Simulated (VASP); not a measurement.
# Te2Pt in VASP: single point with r2SCAN+D3(BJ)

Aim: the single point of Te2Pt with r2SCAN+D3(BJ).

All numbers are computed with VASP 6.6.1; they aren't measurements. Logs are shortened: lines on timing, memory, paths and dates and some standing lists are left out, and cuts for length are marked.

## 1. The cell of the first run

The cell holds a slab with vacuum, 6 atoms: a = 3.973 Å, b = 3.973 Å, c = 23.133 Å, α = 90.00°, β = 90.00°, γ = 120.00°.

## 2. Single point, r2SCAN+D3(BJ)

POSCAR

```
Te2Pt
1.0
    3.9734935795      0.0000000000      0.0000000000
   -1.9867467898      3.4411463816      0.0000000000
    0.0000000000      0.0000000000     23.1334678595
Te Pt
4 2
Direct
    0.6666666667      0.3333333333      0.1945233645
    0.3333333333      0.6666666667      0.3162834891
    0.3333333333      1.1666666667      0.4667148910
    0.6666666667      0.8333333333      0.5884750156
    0.0000000000      0.0000000000      0.2554034268
    1.0000000000      1.5000000000      0.5275949533
```

INCAR.step1

```
  PREC = Accurate
  ENCUT = 440
  ISMEAR = 0
  SIGMA = 0.05
  LREAL = F
  LASPH = T
  NELM = 120
  LDIPOL = T
  IDIPOL = 3
  DIPOL = 0.5 0.5 0.391
  NBANDS = 31
  ISYM = 0
  GGA = PE
  ALGO = Normal
  EDIFF = 1E-5
  LWAVE = T
  LCHARG = F
  GGA_COMPAT = F
  NELMDL = -8
```

INCAR.step2

```
  PREC = Accurate
  ENCUT = 440
  EDIFF = 1E-6
  ISMEAR = 0
  SIGMA = 0.05
  LREAL = F
  LASPH = T
  NELM = 120
  ALGO = Normal
  ISIF = 2
  LWAVE = F
  LCHARG = F
  LDIPOL = T
  IDIPOL = 3
  DIPOL = 0.5 0.5 0.391
  METAGGA = R2SCAN
  LMIXTAU = T
  IVDW = 12
  VDW_S6 = 1.0
  VDW_S8 = 0.78981345
  VDW_A1 = 0.49484001
  VDW_A2 = 5.73083694
  NBANDS = 31
  ISYM = 0
  ISTART = 1
  GGA_COMPAT = F
```

KPOINTS

```
Automatic mesh
0
Gamma
  9 9 1
```

Potentials or basis: VASP PAW PBE potentials, release 64 (Te, Pt).

Started as:

```
$ cat potpaw_PBE.64/Te/POTCAR potpaw_PBE.64/Pt/POTCAR > POTCAR
$ cp INCAR.step1 INCAR
$ mpirun -np 1 vasp_std > vasp.out
$ cp INCAR.step2 INCAR
$ mpirun -np 1 vasp_std > vasp.out
```

OUTCAR:

```text
PREC = Accurate
   ENCUT = 440
   EDIFF = 1E-6
   ISMEAR = 0
   LREAL = F
   LASPH = T
   NELM = 120
   ISIF = 2
   METAGGA = R2SCAN
   IVDW = 12
   ISYM = 0
   ISTART = 1
 IVDW          = 12

 ion  position               nearest neighbor table
   1  0.667  0.333  0.195-   5 2.69   5 2.69   5 2.69   2 3.63   2 3.63   2 3.63
   2  0.333  0.667  0.316-   5 2.69   5 2.69   5 2.69   1 3.63   1 3.63   1 3.63
   3  0.333  0.167  0.467-   6 2.69   6 2.69   6 2.69   4 3.63   4 3.63   4 3.63
   4  0.667  0.833  0.588-   6 2.69   6 2.69   6 2.69   3 3.63   3 3.63   3 3.63
   5  0.000  0.000  0.255-   1 2.69   2 2.69   1 2.69   2 2.69   1 2.69   2 2.69
   6  0.000  0.500  0.528-   4 2.69   3 2.69   4 2.69   3 2.69   4 2.69   3 2.69

IMPORTANT INFORMATION: All symmetrisations will be switched off!
NOSYMM: (Re-)initialisation of all symmetry stuff for point group C_1.

----------------------------------------------------------------------------------------

                                     Primitive cell

  volume of cell :     316.3125

  direct lattice vectors                    reciprocal lattice vectors
     3.973493579  0.000000000  0.000000000     0.251667702  0.145300416  0.000000000
    -1.986746790  3.441146382  0.000000000     0.000000000  0.290600832  0.000000000
     0.000000000  0.000000000 23.133467860     0.000000000  0.000000000  0.043227414

  length of vectors
     3.973493579  3.973493580 23.133467860     0.290600832  0.290600832  0.043227414

  position of ions in fractional coordinates (direct lattice)
     0.666666667  0.333333333  0.194523365
     0.333333333  0.666666667  0.316283489
     0.333333333  0.166666667  0.466714891
     0.666666667  0.833333333  0.588475016
     0.000000000  0.000000000  0.255403427
     0.000000000  0.500000000  0.527594953

  ion indices of the primitive-cell ions
   primitive index   ion index
                 1           1
                 2           2
                 3           3
                 4           4
                 5           5
                 6           6

----------------------------------------------------------------------------------------

 KPOINTS: Automatic mesh

Automatic generation of k-mesh.
 Grid dimensions read from file:
 generate k-points for:    9    9    1

 Generating k-lattice:

  Cartesian coordinates                     Fractional coordinates (reciprocal lattice)
[... 68 lines left out ...]
   POTIM  = 0.5000    time-step for ionic-motion
   TEBEG  =    0.0;   TEEND  =   0.0 temperature during run
   PSTRESS=    0.0 pullay stress
   NELECT =      44.0000    total number of electrons
   NUPDOWN=      -1.0000    fix difference up-down
   EMIN   =  10.00;   EMAX   =-10.00  energy-range for DOS
   EFERMI =   0.00;   METHOD = LEGACY
   ISMEAR =     0;   SIGMA  =   0.05  broadening in eV -4-tet -1-fermi 0-gaus
   EFERMI_NEDOS =   21; number of points for ismear=-14 and -15
   IALGO  =     38    algorithm
   IMIX   =      4    mixing-type and parameters
     AMIX     =   0.40;   BMIX     =  1.00
     AMIX_MAG =   1.60;   BMIX_MAG =  1.00
  volume/ion in A,a.u.               =      52.72       355.76
  Fermi-wavevector in a.u.,A,eV,Ry     =   0.848243  1.602947  9.789611  0.719516
  Thomas-Fermi vector in A             =   1.963876
   LORBIT       =      0    0 simple, 1 ext, 2 COOP (PROOUT), +10 PAW based schemes
   METAGGA = R2SCAN    functional components
   LHFCALC =     F    Hartree Fock is set to
   AEXX    =    0.0000 exact exchange contribution
   IVDW    =    12    specifies the selected vdW correction
   LEPSILON=     F    determine dielectric tensor
   LRPA    =     F    only Hartree local field effects (RPA)
 non-spin polarized calculation
 Gauss-broadening in eV      SIGMA  =   0.05
  energy-cutoff  :      440.00
  volume of cell :      316.31
 maximum number of plane-waves:      6654
   NGX = 13   NGY = 13   NGZ = 79

 dipolmoment           0.000000      0.000000     -0.000001 electrons x Angstroem

 number of electron      43.9999996 magnetization

 dipolmoment           0.000000      0.000000      0.000003 electrons x Angstroem

 Free energy of the ion-electron system (eV)
  ---------------------------------------------------
  ext. energy  EPLUGINS =         0.00000000
  ---------------------------------------------------
  free energy    TOTEN  =      -207.16508424 eV

  energy without entropy =     -207.16508424  energy(sigma->0) =     -207.16508424

 E-fermi :   1.5646     XC(G=0):  -5.8073

 val. band max:        1.3678800007   @ k =   0.1111  -0.0000   0.0000
 cond. band min:       1.7633208112   @ k =  -0.4444   0.2222   0.0000
 fundamental gap:      0.3954408106
 Fermi energy:         1.5646383954

 k-point     1 :       0.0000    0.0000    0.0000
  band No.  band energies     occupation
      1     -12.3786      2.00000
      2     -12.2843      2.00000
      3     -10.3692      2.00000
      4     -10.1448      2.00000
      5      -4.6020      2.00000
      6      -4.2470      2.00000
[... 805 lines left out ...]
     30       7.3269      0.00000
     31       7.6411      0.00000

 [... further k-points ...]

------------------------ aborting loop because EDIFF is reached ----------------------------------------

 vacuum level on the upper side and lower side of the slab       (xc-potential included)         0.052         0.051

 Edisp (eV)   -1.05750

 E8    (eV) :    -0.3940

  FORCE on cell =-STRESS in cart. coord.  units (eV):
  Direction    XX          YY          ZZ          XY          YZ          ZX
  --------------------------------------------------------------------------------------
  -------------------------------------------------------------------------------------
  Total      -0.84467    -0.62592    -0.97312    -0.18943     0.00000     0.00000
  in kB      -4.27838    -3.17040    -4.92904    -0.95951     0.00002     0.00002
  external pressure =       -4.13 kB  Pullay stress =        0.00 kB

 VOLUME and BASIS-vectors are now :
 -----------------------------------------------------------------------------
  energy-cutoff  :      440.00
  volume of cell :      316.31
      direct lattice vectors                 reciprocal lattice vectors
     3.973493579  0.000000000  0.000000000     0.251667702  0.145300416  0.000000000
    -1.986746790  3.441146382  0.000000000     0.000000000  0.290600832  0.000000000
     0.000000000  0.000000000 23.133467860     0.000000000  0.000000000  0.043227414

 POSITION                                       TOTAL-FORCE (eV/Angst)
 -----------------------------------------------------------------------------------
      1.98675      1.14705      4.50000        -0.016938     -0.009780      0.092028
     -0.00000      2.29410      7.31673        -0.001626     -0.000939     -0.081459
      0.99337      0.57352     10.79673        -0.001616     -0.000933      0.081799
      0.99337      2.86762     13.61347        -0.016930     -0.009775     -0.091834
      0.00000      0.00000      5.90837         0.018553      0.010713      0.058668
     -0.99337      1.72057     12.20510         0.018558      0.010714     -0.059202
 -----------------------------------------------------------------------------------
    total drift:                               -0.000098     -0.000054     -0.000793

  FREE ENERGIE OF THE ION-ELECTRON SYSTEM (eV)
  ---------------------------------------------------
  free  energy   TOTEN  =      -208.2225829167 eV

  energy  without entropy=     -208.2225829163  energy(sigma->0) =     -208.22258292

 vacuum level on the upper side and lower side of the slab         6.059         6.057
```

OUTCAR.step1:

```text
PREC = Accurate
   ENCUT = 440
   ISMEAR = 0
   LREAL = F
   LASPH = T
   NELM = 120
   ISYM = 0
[... 1021 lines left out ...]
      0.00000      0.00000      5.90837         0.013018      0.007517      0.025593
     -0.99337      1.72057     12.20510         0.013005      0.007508     -0.026286
 -----------------------------------------------------------------------------------
    total drift:                               -0.000044     -0.000025     -0.001070

  FREE ENERGIE OF THE ION-ELECTRON SYSTEM (eV)
  ---------------------------------------------------
  free  energy   TOTEN  =       -26.9651274588 eV

  energy  without entropy=      -26.9651258453  energy(sigma->0) =      -26.96512665

 vacuum level on the upper side and lower side of the slab         5.595         5.602
```

It took 15 min on 1 thread of Intel Xeon 6975P-C (Granite Rapids), shared host; peak memory 0.52 GiB.

What came out:

* Free energy: -208.2226 eV
* Largest force: 0.094 eV/Å
* Band gap on the k mesh: 0.40 eV (least direct gap 0.73 eV)
* Dispersion energy per atom: -0.176 eV

Forces on the atoms (eV/Å):
```
Te  -0.017 -0.010  0.092
Te  -0.002 -0.001 -0.081
Te  -0.002 -0.001  0.082
Te  -0.017 -0.010 -0.092
Pt   0.019  0.011  0.059
Pt   0.019  0.011 -0.059
```

Levels at points of the mesh, in eV from the valence-band top:
| k point | band 18 | band 19 | band 20 | band 21 | band 22 | band 23 | band 24 | band 25 | band 26 | band 27 |
| --- | --- | --- | --- | --- | --- | --- | --- | --- | --- | --- |
| (0.00, 0.00, 0.00) | -0.36 | -0.30 | -0.26 | -0.25 | -0.19 | 2.11 | 2.19 | 2.28 | 2.36 | 4.20 |

Caveat: the PAW data sets were made with another functional, which shifts forces and pressure a little; spin-orbit coupling is left out, which moves the levels of the heavy elements.
